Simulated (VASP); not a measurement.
Input of a VASP 6.6.1 run:

File INCAR:

```
SYSTEM = Na2Pd
ALGO = Fast ; EDIFF = 1E-6
ENCUT = 520 ; GGA = PE
ISIF = 2 ; ISMEAR = 0
LASPH = .True. ; LCHARG = .True.
LELF = .True. ; LREAL = .False.
LVHAR = .True. ; LWAVE = .False.
NBANDS = 33 ; NELM = 100
PREC = Accurate ; SIGMA = 0.2
```

The input KPOINTS:

```
k-points
0
Gamma
  8 4 4
  0 0 0
```

Contents of POSCAR:

```
Na2Pd
1.0
    3.1308389947      0.0000000000      0.0000000000
    0.0000000000      5.4227722092      0.0000000000
    0.0000000000      0.0000000000      7.9654484000
Na Pd
4 2
Direct
    0.0000000000      0.3333333333      0.2863860000
    0.5000000000      0.8333333333      0.2863860000
    0.5000000000      0.1666666667      0.7136140000
    1.0000000000      0.6666666667      0.7136140000
    0.0000000000      0.0000000000      0.0000000000
    0.5000000000      0.5000000000      0.0000000000
```

Potentials or basis: VASP PAW PBE potentials, release 64 (Na_pv, Pd).

The run is started by

```sh
$ cat potpaw_PBE.64/Na_pv/POTCAR potpaw_PBE.64/Pd/POTCAR > POTCAR
$ mpirun -np 1 vasp_std > vasp.out
```

Q: What does it give for the largest force?

A: 0.007 eV/Å.

Q: What does it give for the pressure?

A: 0.1 GPa.

Q: Estimate the band gap on the k mesh.

A: Zero (bands 24 and 25 overlap by 2.24 eV).

Stress tensor (GPa, compression positive):
```
 0.23  0.00  0.00
 0.00  0.09  0.00
 0.00  0.00 -0.17
```

The PBE single point behind this (6 atoms in its input) took 4.2 min (wall time) on one MPI rank of Intel Xeon 8259CL. The host was shared with other jobs.
